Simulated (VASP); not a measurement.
Input of a VASP 6.6.1 run:

File POSCAR:

```
BAs
1.0
    3.3030850430      0.0000000000      0.0000000000
   -1.6515425215      2.8605555581      0.0000000000
    0.0000000000      0.0000000000     21.5600000000
B As
1 1
Direct
    0.3333333333      0.6666666667      0.6533370172
    0.0000000000      0.0000000000      0.6506348136
```

Contents of INCAR.step1:

```
PREC     = Accurate       # precision mode
ENCUT    = 420            # plane-wave cutoff, eV
EDIFF    = 1E-5           # SCF threshold, eV
ISMEAR   = 0              # smearing method
SIGMA    = 0.04           # smearing width, eV
LREAL    = F              # projectors in reciprocal space
LASPH    = T              # aspherical terms in the spheres
NELM     = 120            # most SCF steps
ALGO     = Normal         # electronic algorithm
ISIF     = 2              # what is computed and relaxed
LWAVE    = T              # write WAVECAR
LDIPOL   = T            
IDIPOL   = 3            
DIPOL    = 0.5 0.5 0.652
NBANDS   = 11             # bands
GGA      = PE             # functional
GGA_COMPAT= F            
NELMDL   = -8
```

Contents of INCAR.step2:

```
PREC     = Accurate       # precision mode
ENCUT    = 420            # plane-wave cutoff, eV
EDIFF    = 1E-6           # SCF threshold, eV
ISMEAR   = 0              # smearing method
SIGMA    = 0.04           # smearing width, eV
LREAL    = F              # projectors in reciprocal space
LASPH    = T              # aspherical terms in the spheres
NELM     = 120            # most SCF steps
ALGO     = Normal         # electronic algorithm
ISIF     = 2              # what is computed and relaxed
LWAVE    = F              # write WAVECAR
LCHARG   = T              # write CHGCAR
LDIPOL   = T            
IDIPOL   = 3            
DIPOL    = 0.5 0.5 0.652
GGA      = PE             # functional
LHFCALC  = T              # exact exchange
HFSCREEN = 0.2079         # screening, 1/A
PRECFOCK = Normal       
LELF     = T              # ELF
LVHAR    = T            
LVACPOTAV= T            
NBANDS   = 11             # bands
ISTART   = 1            
GGA_COMPAT= F
```

File KPOINTS:

```
Automatic mesh
0
Gamma
  6 6 1
```

Potentials or basis: VASP PAW PBE potentials, release 64 (B, As).

Launch:

```bash
$ cat potpaw_PBE.64/B/POTCAR potpaw_PBE.64/As/POTCAR > POTCAR
$ cp INCAR.step1 INCAR
$ mpirun -np 1 vasp_std > vasp.out
$ cp INCAR.step2 INCAR
$ mpirun -np 1 vasp_std > vasp.out
```

(1) Predict the largest force.

(2) What does it give for the band gap on the k mesh?

## Answers

(1) 0.067 eV/Å.

(2) 1.11 eV.

Caveat: the PAW data sets were made with another functional, which shifts forces and pressure a little.

The HSE06 single point behind this (2 atoms in its input) took 5.1 min (wall time) on one MPI rank of Intel Xeon 8259CL. The host was shared with other jobs.
